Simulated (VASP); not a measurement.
The system is Al.

```
Al
1.0
     0.00000    3.02306    3.02306
     3.02306    0.00000    3.02306
     3.02306    3.02306    0.00000
Al
2
Direct
  0.00000 0.00000 0.00000
  0.25000 0.25000 0.25000
```

This isn't the form of Al at room conditions, which is fcc.

Base run:

| Property | Result |
| --- | --- |
| Program | VASP 6.6.1 |
| Functional | r2SCAN |
| Potentials or basis | VASP PAW PBE potentials, release 64 (Al) |
| Cutoff | 440 eV |
| k mesh | 9 × 9 × 9 |
| Occupations | fermi-dirac, width 0.08 eV |
| Spin | no spin polarisation |

Its results: band gap on the k mesh zero (bands 3 and 4 overlap by 3.27 eV); pressure -0.5 GPa.

Q: After a change of settings the same cell gave: band gap on the k mesh zero (bands 3 and 4 overlap by 3.08 eV); pressure 0.0 GPa. Which change was it?
A. functional from r2SCAN to PBEsol; cutoff from 440 eV to 400 eV
B. functional from r2SCAN to PBE; cutoff from 440 eV to 500 eV; further incar settings from ALGO = Normal; EDIFF = 1e-08; NBANDS = 10 to ALGO = Normal; EDIFF = 1e-06; NBANDS = 10
C. functional from r2SCAN to PBEsol; cutoff from 440 eV to 500 eV; further incar settings from ALGO = Normal; EDIFF = 1e-08; NBANDS = 10 to ALGO = Normal; EDIFF = 1e-06; NBANDS = 10

A: B.

Caveats: the PAW data sets were made with another functional, which shifts forces and pressure a little (at least some runs).

Cost: 4 timed runs behind this (inputs of 2 atoms) took 8.3 to 78 s of wall time each, on one MPI rank of Intel Xeon (Emerald Rapids) or Intel Xeon 8481C. Among them: PBE single point, 8.3 s; PBEsol single point, 8.8 s. Launch command: `mpirun -np 1 vasp_std > vasp.out`. This isn't a like-for-like benchmark. The hosts were shared, so the times are rough.
